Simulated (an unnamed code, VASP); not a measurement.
# Si in VASP and in the unnamed code

INCAR

```
SYSTEM = Si
  PREC = Accurate
  ENCUT = 520
  EDIFF = 1E-6
  ISMEAR = 0
  SIGMA = 0.05
  LREAL = .FALSE.
  LASPH = .TRUE.
  NELM = 60
  ALGO = Normal
  ISIF = 2
  LWAVE = .FALSE.
  LCHARG = .TRUE.
  GGA = CA
  LELF = .TRUE.
  LVHAR = .TRUE.
  NBANDS = 16
```

KPOINTS

```
regular mesh
0
G
  10 10 6
  0 0 0
```

POSCAR

```
Si
1.0
    0.0000000000     -2.7007989451     -2.7007989451
    0.0000000000      2.7007989451     -2.7007989451
    5.7797097425      0.0000000000      0.0000000000
Si
4
Direct
    0.5000000000      0.5000000000     -0.0244372133
    0.0000000000      0.0000000000      0.5244372133
    0.0000000000      0.5000000000      0.2500000000
    0.5000000000      0.0000000000      0.7500000000
```

Input for the unnamed code:

```yaml
crystal:
  lattice:
    - [0.0, -2.7007989451, -2.7007989451]
    - [0.0, 2.7007989451, -2.7007989451]
    - [5.7797097425, 0.0, 0.0]
  atoms:
    - { symbol: Si, position: [0.5, 0.5, -0.0244372133] }
    - { symbol: Si, position: [0.0, 0.0, 0.5244372133] }
    - { symbol: Si, position: [0.0, 0.5, 0.25] }
    - { symbol: Si, position: [0.5, 0.0, 0.75] }
basis:
  ecutwfc: 420
kpoints:
  mp_grid: { grid: [10, 10, 6] }
hamiltonian:
  xc: lda
  pseudopotentials: { kind: paw, paw: { folder: soft_1 } }
scf:
  occupations: { method: gaussian, width: 0.05 }
output:
  forces: true
  stress: true
  eigenvalues: true
```

Change from the starting cell: mode 6 frozen in at -0.132 Å, normal strain along x +0.0700.

Alike in both runs: task single point; functional LDA; k mesh 10 × 10 × 6; occupations gaussian, width 0.05 eV; no spin polarisation.

|  | VASP | unnamed code |
| --- | --- | --- |
| version | VASP 6.6.1 | unnamed code |
| potentials or method | VASP PAW LDA potentials, release 64 (Si), cutoff 520 eV | scalar-relativistic, plane waves, PAW |
| valence electrons in the cell | 16 | 16 |

```tsv
	VASP	unnamed code	unnamed code less VASP
gap on the k mesh at the Fermi level (eV)	none	none	-
pressure (GPa)	-4.8	-4.9	-0.04
traceless stress, the component that is largest in VASP (GPa)	-5.28	-5.28	0.000
rms of the force components (eV/Å)	0.843	0.843	-0.0003
```

LDA's correlation is that of Perdew and Zunger in VASP and of Perdew and Wang (1992) in the unnamed code. Atom by atom the forces differ by 0.000 eV/Å (rms over components). A gap of «none» marks a metal or a gap that the smearing closes.

Run times:

|  | VASP | unnamed code |
| --- | --- | --- |
| wall time | not given | 18 s |
| run on | 1 core | 1 thread |
| processor | AMD EPYC 9R45 (Zen 5) | Arm Neoverse N1 |
| launch command | `mpirun -np 1 vasp_std > vasp.out` | `dft run input.yaml --threads 1 --pin off --max-ram 2048MiB --backend cpu --events-out ev --progress --plain --runs-dir out` |

Each time is that of a single run on a host shared with other jobs, which can slow it. A run may also have computed things that aren't shown. The unnamed code was a development build. These times show the scale of the cost.
